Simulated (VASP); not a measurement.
Here is a VASP 6.6.1 calculation.

File INCAR:

```
PREC = Accurate
ENCUT = 520
EDIFF = 1E-6
ISMEAR = -1
SIGMA = 0.03
LREAL = F
LASPH = T
NELM = 60
ALGO = Normal
ISIF = 2
LWAVE = F
LCHARG = F
GGA = PE
NBANDS = 11
```

The input KPOINTS:

```
Automatic mesh
0
Gamma
  13 13 13
```

Contents of POSCAR:

```
Pd
1.0
    2.6302256987      0.0000000000      0.0000000000
    0.0000000000      2.6302256987      0.0000000000
    0.0000000000      0.0000000000      2.6302256987
Pd
1
Direct
    0.0000000000      0.0000000000      0.0000000000
```

Potentials or basis: VASP PAW PBE potentials, release 64 (Pd).

Run with:

```console
$ cat potpaw_PBE.64/Pd/POTCAR > POTCAR
$ mpirun -np 1 vasp_std > vasp.out
```

(1) Predict the pressure.

(2) Predict the band gap on the k mesh.

Results:

(1) -2.6 GPa.

(2) zero (band 5 reaches 7.91 eV, above the bottom of band 6 at 6.30 eV).

Run time: the PBE single point behind this took 18 s of wall time on one MPI rank of Intel Xeon 8259CL. The host was shared with other jobs, which can slow a run.
